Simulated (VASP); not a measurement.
Crystal: NbH.

```
Nb H
1.0
    -1.60696    1.60696    1.98430
     1.60696   -1.60696    1.98430
     1.60696    1.60696   -1.98430
Nb H
1 1
Direct
  0.00000 0.00000 0.00000
  0.50000 0.50000 0.00000
```

| Item | Value |
| --- | --- |
| Program | VASP 6.6.1 |
| Task | relaxation of volume and atoms at fixed shape |
| Functional | PBEsol |
| Potentials or basis | VASP PAW PBE potentials, release 64 (Nb_sv, H) |
| Cutoff | 500 eV |
| k mesh | 9 × 9 × 9 |
| Occupations | fermi-dirac, width 0.02 eV |
| Spin | no spin polarisation |

At the start: pressure -7.7 GPa; volume 10.25 Å³/atom.

Question: Where does the relaxation end?

Answer: Over 3 steps the energy falls by 10.1 meV/atom and the volume is 9.85 Å³/atom (-3.9 %); space group I4/mmm (No. 139, to 0.1 Å) before and after.

Step by step:
```
step  energy change (eV)  largest force (eV/Å)  pressure (GPa)  volume (Å³)
   1              0.0000                0.0000           -7.74        20.50
   2             -0.0068                0.0000            6.95        19.06
   3             -0.0201                0.0000           -0.02        19.69
```

Final structure:
```xyz
2
Lattice="-1.5856 1.5856 1.9579 1.5856 -1.5856 1.9579 1.5856 1.5856 -1.9579" Properties=species:S:1:pos:R:3 pbc="T T T"
Nb    0.0000    0.0000    0.0000
H     0.0000    0.0000    1.9579
```

Caveat: the PAW data sets were made with another functional, which shifts forces and pressure a little.

Cost: the PBEsol cell relaxation behind this (2 atoms in its input) needed 55 s (wall time) on one MPI rank of Intel Xeon (Emerald Rapids). Command: `mpirun -np 1 vasp_std > vasp.out`. The host was shared with other jobs, which can slow a run.
